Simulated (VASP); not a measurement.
# Ag (Fd-3m) in VASP: single point with PBEsol

Aim: the single point of Ag with PBEsol.

All numbers are computed with VASP 6.6.1; they aren't measurements. Logs are shortened: lines on timing, memory, paths and dates and some standing lists are left out, and cuts for length are marked.

## Step 1: The cell of the first run

Symmetry: Fd-3m, No. 227, cubic system. The conventional cell has a = 6.040 Å, b = 6.040 Å, c = 6.040 Å, α = 90.00°, β = 90.00°, γ = 90.00°. Ag (site symmetry -43m) has 4 Ag at 2.62 Å within 3.5 Å.

This isn't the form of Ag at room conditions, which is fcc.

## Step 2: Single point, PBEsol

The input, INCAR:

```
PREC = Accurate ; ENCUT = 500
EDIFF = 1E-6 ; ISMEAR = 0
SIGMA = 0.1 ; LREAL = False
LASPH = True ; NELM = 120
ALGO = Normal ; ISIF = 2
LWAVE = False ; LCHARG = True
GGA = PS ; LELF = True
LVHAR = True ; NBANDS = 18
GGA_COMPAT = False
```

The input, KPOINTS:

```
regular mesh
0
Gamma
  16 16 16
```

The input, POSCAR:

```
Ag
1.0
    0.0000000000      3.0201216297      3.0201216297
    3.0201216297      0.0000000000      3.0201216297
    3.0201216297      3.0201216297      0.0000000000
Ag
2
Direct
    0.0000000000      0.0000000000      0.0000000000
    0.2500000000      0.2500000000      0.2500000000
```

Potentials or basis: VASP PAW PBE potentials, release 64 (Ag).

The run is started by

```bash
$ cat potpaw_PBE.64/Ag/POTCAR > POTCAR
$ mpirun -np 1 vasp_std > vasp.out
```

OUTCAR:

```text
PREC = Accurate
   ENCUT = 500
   EDIFF = 1E-6
   ISMEAR = 0
   LREAL = False
   LASPH = True
   NELM = 120
   ISIF = 2
   GGA = PS

 ion  position               nearest neighbor table
   1  0.000  0.000  0.000-   2 2.62   2 2.62   2 2.62   2 2.62
   2  0.250  0.250  0.250-   1 2.62   1 2.62   1 2.62   1 2.62

  LATTYP: Found a face centered cubic cell.
 ALAT       =     6.0402432594

  Lattice vectors:

 A1 = (   0.0000000000,   3.0201216297,   3.0201216297)
 A2 = (   3.0201216297,   0.0000000000,   3.0201216297)
 A3 = (   3.0201216297,   3.0201216297,   0.0000000000)

Analysis of symmetry for initial positions (statically):
=====================================================================
 Subroutine PRICEL returns:
 Original cell was already a primitive cell.

 Routine SETGRP: Setting up the symmetry group for a
 face centered cubic supercell.

 Subroutine GETGRP returns: Found 48 space group operations
 (whereof 24 operations were pure point group operations)
 out of a pool of 48 trial point group operations.

The static configuration has the point symmetry T_d .
 The point group associated with its full space group is O_h .

Analysis of symmetry for dynamics (positions and initial velocities):
=====================================================================
 Subroutine PRICEL returns:
 Original cell was already a primitive cell.

 Routine SETGRP: Setting up the symmetry group for a
 face centered cubic supercell.

 Subroutine GETGRP returns: Found 48 space group operations
 (whereof 24 operations were pure point group operations)
 out of a pool of 48 trial point group operations.

The dynamic configuration has the point symmetry T_d .
 The point group associated with its full space group is O_h .

 Subroutine INISYM returns: Found 48 space group operations
 (whereof 24 operations are pure point group operations),
 and found     1 'primitive' translations

----------------------------------------------------------------------------------------

                                     Primitive cell

  volume of cell :      55.0939

  direct lattice vectors                    reciprocal lattice vectors
     0.000000000  3.020121630  3.020121630    -0.165556246  0.165556246  0.165556246
     3.020121630  0.000000000  3.020121630     0.165556246 -0.165556246  0.165556246
     3.020121630  3.020121630  0.000000000     0.165556246  0.165556246 -0.165556246

  length of vectors
     4.271096969  4.271096969  4.271096969     0.286751830  0.286751830  0.286751830

  position of ions in fractional coordinates (direct lattice)
     0.000000000  0.000000000  0.000000000
     0.250000000  0.250000000  0.250000000

  ion indices of the primitive-cell ions
   primitive index   ion index
                 1           1
                 2           2

----------------------------------------------------------------------------------------

 KPOINTS: regular mesh

Automatic generation of k-mesh.
 Grid dimensions read from file:
 generate k-points for:   16   16   16

 Generating k-lattice:

  Cartesian coordinates                     Fractional coordinates (reciprocal lattice)
    -0.010347265  0.010347265  0.010347265     0.062500000  0.000000000  0.000000000
     0.010347265 -0.010347265  0.010347265     0.000000000  0.062500000  0.000000000
     0.010347265  0.010347265 -0.010347265     0.000000000  0.000000000  0.062500000

  Length of vectors
     0.017921989  0.017921989  0.017921989

  Shift w.r.t. Gamma in fractional coordinates (k-lattice)
     0.000000000  0.000000000  0.000000000

 Subroutine IBZKPT returns following result:
 ===========================================

 Found    145 irreducible k-points:

 Following reciprocal coordinates:
            Coordinates               Weight
  0.000000  0.000000  0.000000      1.000000
  0.062500  0.000000  0.000000      8.000000
  0.125000  0.000000  0.000000      8.000000
  0.187500  0.000000  0.000000      8.000000
  0.250000  0.000000  0.000000      8.000000
  0.312500  0.000000  0.000000      8.000000
[... 16 lines left out ...]
 -0.125000  0.062500  0.000000     24.000000
 -0.062500  0.062500  0.000000     12.000000
 [... further k-points ...]
   k-points           NKPTS =    145   k-points in BZ     NKDIM =    145   number of bands    NBANDS=     18
   number of dos      NEDOS =    301   number of ions     NIONS =      2
   total plane-waves  NPLWV =  32768
   dimension x,y,z NGX =    32 NGY =   32 NGZ =   32
   dimension x,y,z NGXF=    64 NGYF=   64 NGZF=   64
   ions per type =               2
   NGX,Y,Z   is equivalent  to a cutoff of  12.46, 12.46, 12.46 a.u.
   NGXF,Y,Z  is equivalent  to a cutoff of  24.91, 24.91, 24.91 a.u.
 SYSTEM =  unknown system
   PREC   = accura    normal or accurate (medium, high low for compatibility)
   ISTART =      0    job   : 0-new  1-cont  2-samecut
   ICHARG =      2    charge: 1-file 2-atom 10-const
   ISPIN  =      1    spin polarized calculation?
   LNONCOLLINEAR =      F non collinear calculations
   LSORBIT =      F    spin-orbit coupling
   LASPH  =      T    aspherical Exc in radial PAW
   ENCUT  =  500.0 eV  36.75 Ry    6.06 a.u.   7.79  7.79  7.79*2*pi/ulx,y,z
   NELM   =    120;   NELMIN=  2; NELMDL= -5     # of ELM steps
   EDIFF  = 0.1E-05   stopping-criterion for ELM
   LREAL  =      F    real-space projection
   EDIFFG = 0.1E-04   stopping-criterion for IOM
   NSW    =      0    number of steps for IOM
   IBRION =     -1    ionic relax: 0-MD 1-quasi-New 2-CG
   NFREE  =      0    steps in history (QN), initial steepest desc. (CG)
   ISIF   =      2    stress and relaxation
   ISYM   =      2    0-nonsym 1-usesym 2-fastsym
   POTIM  = 0.5000    time-step for ionic-motion
   TEBEG  =    0.0;   TEEND  =   0.0 temperature during run
   PSTRESS=    0.0 pullay stress
   NELECT =      22.0000    total number of electrons
   NUPDOWN=      -1.0000    fix difference up-down
   EMIN   =  10.00;   EMAX   =-10.00  energy-range for DOS
   EFERMI =   0.00;   METHOD = LEGACY
   ISMEAR =     0;   SIGMA  =   0.10  broadening in eV -4-tet -1-fermi 0-gaus
   EFERMI_NEDOS =   21; number of points for ismear=-14 and -15
   IALGO  =     38    algorithm
   IMIX   =      4    mixing-type and parameters
     AMIX     =   0.40;   BMIX     =  1.00
     AMIX_MAG =   1.60;   BMIX_MAG =  1.00
  volume/ion in A,a.u.               =      27.55       185.90
  Fermi-wavevector in a.u.,A,eV,Ry     =   1.205539  2.278139 19.773680  1.453324
  Thomas-Fermi vector in A             =   2.341232
   LORBIT       =      0    0 simple, 1 ext, 2 COOP (PROOUT), +10 PAW based schemes
   GGA     = PS    functional components
   LHFCALC =     F    Hartree Fock is set to
   AEXX    =    0.0000 exact exchange contribution
   IVDW    =     0    specifies the selected vdW correction
   LEPSILON=     F    determine dielectric tensor
   LRPA    =     F    only Hartree local field effects (RPA)
 non-spin polarized calculation
 Gauss-broadening in eV      SIGMA  =   0.10
  energy-cutoff  :      500.00
  volume of cell :       55.09
 maximum number of plane-waves:      1424
   NGX = 15   NGY = 15   NGZ = 15

 number of electron      21.9999990 magnetization

 Free energy of the ion-electron system (eV)
  ---------------------------------------------------
  ext. energy  EPLUGINS =         0.00000000
  ---------------------------------------------------
  free energy    TOTEN  =        -4.65299421 eV

  energy without entropy =       -4.65039964  energy(sigma->0) =       -4.65169693

 E-fermi :   3.0718     XC(G=0):  -9.4832

 val. band max:        3.0397207584   @ k =  -0.3750   0.2500   0.1250
 cond. band min:       3.0778876213   @ k =   0.5000   0.1250   0.0000
 fundamental gap:      0.0381668629
 Fermi energy:         3.0717661351

 k-point     1 :       0.0000    0.0000    0.0000
  band No.  band energies     occupation
      1      -1.9523      2.00000
      2      -1.5833      2.00000
      3      -1.5833      2.00000
      4      -1.5795      2.00000
      5      -1.5795      2.00000
      6      -1.5795      2.00000
[... 10 lines left out ...]
     17      12.7943      0.00000
     18      13.3771      0.00000

 k-point     2 :       0.0625    0.0000    0.0000
  band No.  band energies     occupation
      1      -1.9058      2.00000
      2      -1.6512      2.00000
      3      -1.6512      2.00000
      4      -1.5781      2.00000
      5      -1.5011      2.00000
      6      -1.5011      2.00000
[... 10 lines left out ...]
     17      13.1620      0.00000
     18      13.6651      0.00000

 k-point     3 :       0.1250    0.0000    0.0000
  band No.  band energies     occupation
      1      -1.7779      2.00000
      2      -1.7038      2.00000
      3      -1.7038      2.00000
      4      -1.5678      2.00000
      5      -1.4207      2.00000
      6      -1.4207      2.00000
[... 10 lines left out ...]
     17      13.6880      0.00000
     18      14.0610      0.00000

 k-point     4 :       0.1875    0.0000    0.0000
  band No.  band energies     occupation
      1      -1.7353      2.00000
      2      -1.7353      2.00000
      3      -1.6469      2.00000
      4      -1.4922      2.00000
      5      -1.3537      2.00000
      6      -1.3537      2.00000
[... 375 lines left out ...]
      4      -1.4134      2.00000
      5      -1.3751      2.00000
      6      -1.2703      2.00000
[... 10 lines left out ...]
     17      13.6874      0.00000
     18      14.4367      0.00000

 k-point    23 :      -0.1250    0.0625    0.0000
  band No.  band energies     occupation
      1      -1.7670      2.00000
      2      -1.6975      2.00000
      3      -1.6645      2.00000
      4      -1.5609      2.00000
      5      -1.4242      2.00000
      6      -1.3374      2.00000
[... 10 lines left out ...]
     17      13.7550      0.00000
     18      14.0971      0.00000

 k-point    24 :      -0.0625    0.0625    0.0000
  band No.  band energies     occupation
      1      -1.8313      2.00000
      2      -1.7183      2.00000
      3      -1.6431      2.00000
      4      -1.5832      2.00000
      5      -1.4820      2.00000
      6      -1.4192      2.00000
[... 10 lines left out ...]
     17      13.2449      0.00000
     18      14.2579      0.00000

 [... further k-points ...]

------------------------ aborting loop because EDIFF is reached ----------------------------------------

  FORCE on cell =-STRESS in cart. coord.  units (eV):
  Direction    XX          YY          ZZ          XY          YZ          ZX
  --------------------------------------------------------------------------------------
  -------------------------------------------------------------------------------------
  Total       -0.0389370     -0.0389370     -0.0389370      0.0000000      0.0000000     -0.0000000
  in kB       -1.1323228     -1.1323228     -1.1323228      0.0000000      0.0000000     -0.0000000
  external PRESSURE =      -1.1323228 kB  Pullay stress =       0.0000000 kB

 VOLUME and BASIS-vectors are now :
 -----------------------------------------------------------------------------
  energy-cutoff  :      500.00
  volume of cell :       55.09
      direct lattice vectors                 reciprocal lattice vectors
     0.000000000  3.020121630  3.020121630    -0.165556246  0.165556246  0.165556246
     3.020121630  0.000000000  3.020121630     0.165556246 -0.165556246  0.165556246
     3.020121630  3.020121630  0.000000000     0.165556246  0.165556246 -0.165556246

 POSITION                                       TOTAL-FORCE (eV/Angst)
 -----------------------------------------------------------------------------------
      0.00000      0.00000      0.00000         0.000000     -0.000000      0.000000
      1.51006      1.51006      1.51006        -0.000000      0.000000     -0.000000
 -----------------------------------------------------------------------------------
    total drift:                               -0.000000      0.000000      0.000000

  FREE ENERGIE OF THE ION-ELECTRON SYSTEM (eV)
  ---------------------------------------------------
  free  energy   TOTEN  =        -4.6529942115 eV

  energy  without entropy=       -4.6503996415  energy(sigma->0) =       -4.65169693
```

It took 72 s on 1 thread of Intel Xeon 8481C, shared host; peak memory 0.25 GiB.

Results:

```yaml
Free_energy: -4.6530 eV
Pressure: -0.1 GPa
Band_gap_on_the_k_mesh: zero (bands 11 and 12 overlap by 1.30 eV)
```

Caveat: the PAW data sets were made with another functional, which shifts forces and pressure a little.

The gap in the log of VASP goes by the Fermi energy; the results here count the filled bands.